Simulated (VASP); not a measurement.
Runs of VASP 6.6.1 on AlNi3. The structure is that of space group Pm-3m (No. 221), or close to it. The cells are those of the table. 

| cell | k mesh | gap on the mesh (eV) | pressure (GPa) | moment (μB) |
| --- | --- | --- | --- | --- |
| a = 3.477 Å, 4 atoms | 12 × 12 × 12 | none | 8.0 | (c) |
| a = 3.589, b = 3.493, c = 3.493 Å, 4 atoms | 14 × 14 × 14 | none | -0.9 | 0.65 |
| a = 3.449, b = 3.449, c = 3.605 Å, 4 atoms | 14 × 14 × 14 | none | (a) | 0.60 |
| a = 3.502 Å, 4 atoms | 12 × 12 × 12 | none | 3.1 | 0.65 |
| a = 3.537 Å, 4 atoms | 12 × 12 × 12 | none | (b) | 0.67 |

Alike in all rows: task single point; level PBEsol; potentials or basis VASP PAW PBE potentials, release 64 (Al, Ni); spin collinear, ferromagnetic start; cutoff (eV) 520; smearing gaussian 0.1 eV.

Question: Estimate the missing entries.

Answer: (a) 3.6; (b) -2.8; (c) 0.63.

Caveats: the PAW data sets were made with another functional, which shifts forces and pressure a little; the cell stands under pressure (at least some runs); the stress differs along the axes, from 0 to 5 GPa (at least some runs).

A gap of «none» marks levels without a gap at the run's occupations.

Time and hardware: 5 timed runs behind this (PBEsol single point; inputs of 4 atoms) needed 1.8 to 20 min of wall time each (median 1.9 min), on one MPI rank of Intel Xeon 6975P-C (Granite Rapids) or virtual AMD Turin. Launch command: `mpirun -np 1 vasp_std > vasp.out`. The hosts were shared, so the times are rough.
